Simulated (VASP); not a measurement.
# AlRu (Pm-3m) in VASP: elastic constants with PBE

Aim: the elastic constants of AlRu with PBE.

Program: VASP 6.6.1. These are calculated values, not measurements. Logs are shortened: lines on timing, memory, paths and dates and some standing lists are left out, and cuts for length are marked.

**1. The cell of the first run**

The structure is cubic, space group Pm-3m (No. 221). The conventional cell has a = 2.992 Å, b = 2.992 Å, c = 2.992 Å, α = 90.00°, β = 90.00°, γ = 90.00°. Al (site symmetry m-3m) has 8 Ru at 2.59 Å and 6 Al at 2.99 Å within 3.4 Å. Ru (site symmetry m-3m) has 8 Al at 2.59 Å and 6 Ru at 2.99 Å within 3.4 Å.

**2. Elastic constants, PBE**

File INCAR:

```
  ALGO = Normal
  EDIFF = 1E-8
  ENCUT = 600
  GGA = PE
  IBRION = 6
  ISIF = 3
  ISMEAR = 1
  LASPH = True
  LCHARG = True
  LREAL = False
  LWAVE = False
  NBANDS = 16
  NELM = 60
  NFREE = 2
  NSW = 1
  POTIM = 0.015
  PREC = Accurate
  SIGMA = 0.05
```

File KPOINTS:

```
k-points
0
Gamma
  15 15 15
```

File POSCAR:

```
AlRu
1.0
    2.9916000000      0.0000000000      0.0000000000
    0.0000000000      2.9916000000      0.0000000000
    0.0000000000      0.0000000000      2.9916000000
Al Ru
1 1
Direct
    0.0000000000      0.0000000000      0.0000000000
    0.5000000000      0.5000000000      0.5000000000
```

Potentials or basis: VASP PAW PBE potentials, release 64 (Al, Ru_pv).

On the command line:

```
$ cat potpaw_PBE.64/Al/POTCAR potpaw_PBE.64/Ru_pv/POTCAR > POTCAR
$ mpirun -np 1 vasp_std > vasp.out
```

OUTCAR:

```text
EDIFF = 1E-8
   ENCUT = 600
   GGA = PE
   IBRION = 6
   ISIF = 3
   ISMEAR = 1
   LASPH = True
   LREAL = False
   NELM = 60
   NFREE = 2
   NSW = 1
   POTIM = 0.015
   PREC = Accurate

 ion  position               nearest neighbor table
   1  0.000  0.000  0.000-   2 2.59   2 2.59   2 2.59   2 2.59   2 2.59   2 2.59   2 2.59   2 2.59

   2  0.500  0.500  0.500-   1 2.59   1 2.59   1 2.59   1 2.59   1 2.59   1 2.59   1 2.59   1 2.59

  LATTYP: Found a simple cubic cell.
 ALAT       =     2.9916000000

  Lattice vectors:

 A1 = (   2.9916000000,   0.0000000000,   0.0000000000)
 A2 = (   0.0000000000,   2.9916000000,   0.0000000000)
 A3 = (   0.0000000000,   0.0000000000,   2.9916000000)

Analysis of symmetry for initial positions (statically):
=====================================================================
 Subroutine PRICEL returns:
 Original cell was already a primitive cell.

 Routine SETGRP: Setting up the symmetry group for a
 simple cubic supercell.

 Subroutine GETGRP returns: Found 48 space group operations
 (whereof 48 operations were pure point group operations)
 out of a pool of 48 trial point group operations.

The static configuration has the point symmetry O_h .

Analysis of symmetry for dynamics (positions and initial velocities):
=====================================================================
 Subroutine PRICEL returns:
 Original cell was already a primitive cell.

 Routine SETGRP: Setting up the symmetry group for a
 simple cubic supercell.

 Subroutine GETGRP returns: Found 48 space group operations
 (whereof 48 operations were pure point group operations)
 out of a pool of 48 trial point group operations.

The dynamic configuration has the point symmetry O_h .

 Subroutine INISYM returns: Found 48 space group operations
 (whereof 48 operations are pure point group operations),
 and found     1 'primitive' translations

----------------------------------------------------------------------------------------

                                     Primitive cell

  volume of cell :      26.7738

  direct lattice vectors                    reciprocal lattice vectors
     2.991600000  0.000000000  0.000000000     0.334269287  0.000000000  0.000000000
     0.000000000  2.991600000  0.000000000     0.000000000  0.334269287  0.000000000
     0.000000000  0.000000000  2.991600000     0.000000000  0.000000000  0.334269287

  length of vectors
     2.991600000  2.991600000  2.991600000     0.334269287  0.334269287  0.334269287

  position of ions in fractional coordinates (direct lattice)
     0.000000000  0.000000000  0.000000000
     0.500000000  0.500000000  0.500000000

  ion indices of the primitive-cell ions
   primitive index   ion index
                 1           1
                 2           2

----------------------------------------------------------------------------------------

 KPOINTS: k-points

Automatic generation of k-mesh.
 Grid dimensions read from file:
 generate k-points for:   15   15   15

 Generating k-lattice:

  Cartesian coordinates                     Fractional coordinates (reciprocal lattice)
     0.022284619  0.000000000  0.000000000     0.066666667  0.000000000  0.000000000
     0.000000000  0.022284619  0.000000000     0.000000000  0.066666667  0.000000000
     0.000000000  0.000000000  0.022284619     0.000000000  0.000000000  0.066666667

  Length of vectors
     0.022284619  0.022284619  0.022284619

  Shift w.r.t. Gamma in fractional coordinates (k-lattice)
     0.000000000  0.000000000  0.000000000

 Subroutine IBZKPT returns following result:
 ===========================================

 Found    120 irreducible k-points:

 Following reciprocal coordinates:
            Coordinates               Weight
  0.000000  0.000000  0.000000      1.000000
  0.066667  0.000000  0.000000      6.000000
  0.133333  0.000000  0.000000      6.000000
[... 49 lines left out ...]
   TEBEG  =    0.0;   TEEND  =   0.0 temperature during run
   PSTRESS=    0.0 pullay stress
   NELECT =      17.0000    total number of electrons
   NUPDOWN=      -1.0000    fix difference up-down
   EMIN   =  10.00;   EMAX   =-10.00  energy-range for DOS
   EFERMI =   0.00;   METHOD = LEGACY
   ISMEAR =     1;   SIGMA  =   0.05  broadening in eV -4-tet -1-fermi 0-gaus
   EFERMI_NEDOS =   21; number of points for ismear=-14 and -15
   IALGO  =     38    algorithm
   IMIX   =      4    mixing-type and parameters
     AMIX     =   0.40;   BMIX     =  1.00
     AMIX_MAG =   1.60;   BMIX_MAG =  1.00
  volume/ion in A,a.u.               =      13.39        90.34
  Fermi-wavevector in a.u.,A,eV,Ry     =   1.407087  2.659009 26.938090  1.979894
  Thomas-Fermi vector in A             =   2.529382
   LORBIT       =      0    0 simple, 1 ext, 2 COOP (PROOUT), +10 PAW based schemes
   GGA     = PE    functional components
   LHFCALC =     F    Hartree Fock is set to
   AEXX    =    0.0000 exact exchange contribution
   IVDW    =     0    specifies the selected vdW correction
   LEPSILON=     F    determine dielectric tensor
   LRPA    =     F    only Hartree local field effects (RPA)
 finite differences with symmetry
 non-spin polarized calculation
 Methfessel and Paxton  Order N= 1 SIGMA  =   0.05
  energy-cutoff  :      600.00
  volume of cell :       26.77
 maximum number of plane-waves:       922
 NGX is ok and might be reduce to    24
   NGX = 11   NGY = 11   NGZ = 11

--------------------------------------- Ionic step        1  -------------------------------------------

 number of electron      16.9999995 magnetization

 Free energy of the ion-electron system (eV)
  ---------------------------------------------------
  ext. energy  EPLUGINS =         0.00000000
  ---------------------------------------------------
  free energy    TOTEN  =       -14.25967530 eV

  energy without entropy =      -14.25926315  energy(sigma->0) =      -14.25953792

------------------------ aborting loop because EDIFF is reached ----------------------------------------

  FORCE on cell =-STRESS in cart. coord.  units (eV):
  Direction    XX          YY          ZZ          XY          YZ          ZX
  --------------------------------------------------------------------------------------
  -------------------------------------------------------------------------------------
  Total        0.4058550      0.4058550      0.4058550     -0.0000000      0.0000000     -0.0000000
  in kB       24.2868314     24.2868314     24.2868314     -0.0000000      0.0000000     -0.0000000
  external PRESSURE =      24.2868314 kB  Pullay stress =       0.0000000 kB
[... 89 lines left out ...]
  FREE ENERGIE OF THE ION-ELECTRON SYSTEM (eV)
  ---------------------------------------------------
  free  energy   TOTEN  =       -14.2472623370 eV

  energy  without entropy=      -14.2469907844  energy(sigma->0) =      -14.24717182

[... ionic steps 4 to 14 ...]

--------------------------------------- Ionic step       15  -------------------------------------------

 number of electron      16.9999995 magnetization

------------------------ aborting loop because EDIFF is reached ----------------------------------------
[... 67 lines left out ...]
--------------------------------------- Ionic step       17  -------------------------------------------

 number of electron      16.9999997 magnetization

 Free energy of the ion-electron system (eV)
  ---------------------------------------------------
  ext. energy  EPLUGINS =         0.00000000
  ---------------------------------------------------
  free energy    TOTEN  =       -14.25879736 eV

  energy without entropy =      -14.25838621  energy(sigma->0) =      -14.25866031

 E-fermi :  10.7248     XC(G=0): -12.5659

 val. band max:       10.7199331695   @ k =   0.0667   0.0667   0.0667
 cond. band min:      10.7253342837   @ k =   0.4667   0.1333   0.0667
 fundamental gap:      0.0054011142
 Fermi energy:        10.7248166777

 k-point     1 :       0.0000    0.0000    0.0000
  band No.  band energies     occupation
      1     -31.0472      2.00000
      2     -31.0472      2.00000
      3     -31.0472      2.00000
      4       1.0419      2.00000
      5       7.1533      2.00000
      6       7.1535      2.00000
[... 433 lines left out ...]
      3     -31.0276      2.00000
      4       3.5910      2.00000
      5       6.9634      2.00000
      6       8.0617      2.00000
[... 8 lines left out ...]
     15      23.7244      0.00000
     16      25.4011      0.00000

 [... further k-points ...]

------------------------ aborting loop because EDIFF is reached ----------------------------------------

  FORCE on cell =-STRESS in cart. coord.  units (eV):
  Direction    XX          YY          ZZ          XY          YZ          ZX
  --------------------------------------------------------------------------------------
  -------------------------------------------------------------------------------------
  Total        0.4068651      0.4098387      0.4098387      0.0000000      0.0000000      0.0000000
  in kB       24.3472799     24.5252254     24.5252254      0.0000000      0.0000000      0.0000000
  external PRESSURE =      24.4659102 kB  Pullay stress =       0.0000000 kB
[... 17 lines left out ...]
  FREE ENERGIE OF THE ION-ELECTRON SYSTEM (eV)
  ---------------------------------------------------
  free  energy   TOTEN  =       -14.2587973566 eV

  energy  without entropy=      -14.2583862069  energy(sigma->0) =      -14.25866031

 INTERNAL STRAIN TENSORS FROM STRAINED CELLS
 ============================================

 INTERNAL STRAIN TENSOR FOR ION    1 for displacements in x,y,z  (eV/Angst):
          X           Y           Z          XY          YZ          ZX
  --------------------------------------------------------------------------------
  x     0.00000     0.00000     0.00000     0.00000     0.00000    -0.00000
  y     0.00000     0.00000     0.00000     0.00000     0.00000     0.00000
  z     0.00000     0.00000     0.00000     0.00000     0.00000     0.00000

 INTERNAL STRAIN TENSORS FROM DISPLACED ATOMS
 ============================================

 INTERNAL STRAIN TENSOR FOR ION    1 for displacements in x,y,z  (eV/Angst):
          X           Y           Z          XY          YZ          ZX
  --------------------------------------------------------------------------------
  x     0.00000     0.00000     0.00000     0.00000     0.00000     0.00000
  y     0.00000     0.00000     0.00000     0.00000     0.00000     0.00000
  z     0.00000     0.00000     0.00000     0.00000     0.00000     0.00000

 INTERNAL STRAIN TENSOR FOR ION    2 for displacements in x,y,z  (eV/Angst):
          X           Y           Z          XY          YZ          ZX
  --------------------------------------------------------------------------------
  x     0.00000     0.00000     0.00000     0.00000     0.00000     0.00000
  y     0.00000     0.00000     0.00000     0.00000     0.00000     0.00000
  z     0.00000     0.00000     0.00000     0.00000     0.00000     0.00000

 Eigenvectors and eigenvalues of the dynamical matrix
 ----------------------------------------------------

   1 f  =    9.467913 THz    59.488653 2PiTHz  315.815592 cm-1    39.156125 meV
             X         Y         Z           dx          dy          dz
      0.000000  0.000000  0.000000     0.888457   -0.000000    0.000000
      1.495800  1.495800  1.495800    -0.458960    0.000000    0.000000
[... 21 lines left out ...]
   6 f/i=    0.000708 THz     0.004447 2PiTHz    0.023609 cm-1     0.002927 meV
             X         Y         Z           dx          dy          dz
      0.000000  0.000000  0.000000     0.275986   -0.366710   -0.000000
      1.495800  1.495800  1.495800     0.534255   -0.709878    0.000000

--------------------------------------------------------------------------------------------------------

 ELASTIC MODULI CONTR FROM IONIC RELAXATION (kBar)
 Direction    XX          YY          ZZ          XY          YZ          ZX
 --------------------------------------------------------------------------------
 XX           0.0000      0.0000      0.0000      0.0000      0.0000      0.0000
 YY           0.0000      0.0000      0.0000      0.0000      0.0000      0.0000
 ZZ           0.0000      0.0000      0.0000      0.0000      0.0000      0.0000
 XY           0.0000      0.0000      0.0000      0.0000      0.0000      0.0000
 YZ           0.0000      0.0000      0.0000      0.0000      0.0000      0.0000
 ZX           0.0000      0.0000      0.0000      0.0000      0.0000      0.0000
 --------------------------------------------------------------------------------

 TOTAL ELASTIC MODULI (kBar)
 Direction    XX          YY          ZZ          XY          YZ          ZX
 --------------------------------------------------------------------------------
 XX        3227.5338   1581.7692   1581.7692      0.0000      0.0000     -0.0000
 YY        1581.7692   3227.5338   1581.7692      0.0000      0.0000      0.0000
 ZZ        1581.7692   1581.7692   3227.5338      0.0000      0.0000     -0.0000
 XY           0.0000      0.0000      0.0000   1266.9778      0.0000      0.0000
 YZ           0.0000      0.0000      0.0000      0.0000   1266.9778      0.0000
 ZX          -0.0000      0.0000     -0.0000      0.0000      0.0000   1266.9778
 --------------------------------------------------------------------------------
```

It took 47 min on 1 thread of Oxide Virtual Turin-like, shared host; peak memory 0.76 GiB.

What came out:

```
Elastic constants C11, C12, C44 : 325, 161, 127 GPa
Voigt bulk modulus              : 215 GPa
Highest phonon frequency at Γ   : 316 cm⁻¹
```

Phonon frequencies in cm⁻¹ (negative: imaginary):
```csv
q point,frequencies
"(0.000, 0.000, 0.000)",0 0 0 316 316 316
```

Elastic tensor in Voigt notation (GPa, in the Cartesian axes of the cell as first typed):
```
325 161 161   0   0   0
161 325 161   0   0   0
161 161 325   0   0   0
  0   0   0 127   0   0
  0   0   0   0 127   0
  0   0   0   0   0 127
```

Clamped-ion elastic tensor (GPa):
```
325 161 161   0   0   0
161 325 161   0   0   0
161 161 325   0   0   0
  0   0   0 127   0   0
  0   0   0   0 127   0
  0   0   0   0   0 127
```

Note on the elastic constants: the cell is under a pressure of 2.4 GPa, the mean of the first three numbers on the first "in kB" line of OUTCAR. By the convention of its IBRION = 6 tables, VASP leaves the pressure out of the nine constants of the upper-left block (C11, C12, …, C33). The slopes of stress against strain, which give the moduli and decide stability, include it. So 2.4 GPa was added to those nine, and the others, such as C44, are unchanged. That makes C11 325 GPa in place of 323, and the Voigt bulk modulus 215 GPa in place of 213. The table in the OUTCAR excerpt is as VASP printed it.

Caveat: the cell is under stress, which shifts elastic constants.
